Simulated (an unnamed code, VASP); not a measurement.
One calculation of HfO2, two programs

File INCAR:

```
SYSTEM = HfO2
ALGO = Normal
DIPOL = 0.5 0.5 0.500
EDIFF = 1E-7
EDIFFG = -0.01
ENCUT = 520
GGA = PE
GGA_COMPAT = .False.
IBRION = 2
IDIPOL = 3
ISIF = 2
ISMEAR = 0
IVDW = 12
LASPH = .True.
LCHARG = .False.
LDIPOL = .True.
LREAL = .False.
LWAVE = .False.
NELM = 120
NELMDL = -8
NELMIN = 4
NSW = 60
PREC = Accurate
SIGMA = 0.02
```

File KPOINTS:

```
k-points
0
Gamma
  12 12 1
  0 0 0
```

File POSCAR:

```
HfO2
1.0
    3.2331402046      0.0000000000      0.0000000000
   -1.6165701023      2.7999815512      0.0000000000
    0.0000000000      0.0000000000     32.0000000000
Hf O
1 2
Direct
    0.0000000000      0.0000000000      0.5000000000
    0.3333333333      0.6666666667      0.5364265741
    0.3333333333      0.6666666667      0.4635734259
```

Input for the unnamed code:

```yaml
crystal:
  lattice:
    - [3.2331402046, 0.0, 0.0]
    - [-1.6165701023, 2.7999815512, 0.0]
    - [0.0, 0.0, 32.0]
  atoms:
    - { symbol: Hf, position: [0.0, 0.0, 0.5] }
    - { symbol: O, position: [0.3333333333, 0.6666666667, 0.5364265741] }
    - { symbol: O, position: [0.3333333333, 0.6666666667, 0.4635734259] }
  periodic: [true, true, false]
basis:
  ecutwfc: 420
kpoints:
  mp_grid: { grid: [12, 12, 1] }
  band_path:
    path:
      - [0, 0, 0]
      - [0.5, 0, 0]
      - [0.3333333333333, 0.3333333333333, 0]
      - [0, 0, 0]
    npoints: 8
hamiltonian:
  xc: pbe
  dispersion: d3bj
scf:
  occupations: { method: gaussian, width: 0.02 }
output:
  forces: true
  stress: true
  eigenvalues: true
  write_density: true
  write_potential: true
  elf: true
  volumetric_format: npy
relax:
  adjacent_minimum: "off"
  f_tol: 0.01
  max_steps: 40
```

Change from the starting cell: biaxial strain +0.040, atoms relaxed.

Alike in both runs: task relaxation of the atoms; functional PBE; dispersion D3(BJ); k mesh 12 × 12 × 1; occupations gaussian, width 0.02 eV; no spin polarisation.

|  | VASP | unnamed code |
| --- | --- | --- |
| version | VASP 6.6.1 | unnamed code |
| potentials or method | VASP PAW PBE potentials, release 64 (Hf_pv, O), cutoff 520 eV | scalar-relativistic, plane waves, PAW |
| valence electrons in the cell | 22 | 38 |

```csv
,VASP,unnamed code,unnamed code less VASP
"gap on the k mesh at the Fermi level, each at its own relaxed structure (eV)",1.70,1.76,+0.057
```

VASP's potentials hold 22 valence electrons a cell and the unnamed code's 38, so a difference there can come from the potentials and not from the codes. The unnamed code's warnings: stress scf threshold loose, xc potential rough in thin density.

Spin-orbit coupling is off throughout.

Cost of the runs:

|  | unnamed code | VASP |
| --- | --- | --- |
| wall time | 51 s | not given |
| run on | 1 thread | 1 core |
| processor | Arm Neoverse V2 | Intel Xeon 8259CL |
| launch command | `dft run input.yaml --threads 1 --pin off --max-ram 2560MiB --backend cpu --events-out ev --progress --plain --runs-dir out` | `mpirun -np 1 vasp_std > vasp.out` |

Each time is that of a single run on a shared host, so it is rough. The unnamed code's time covers its whole relaxation, of 4 steps. The unnamed code was a development build. These times show the scale of the cost.
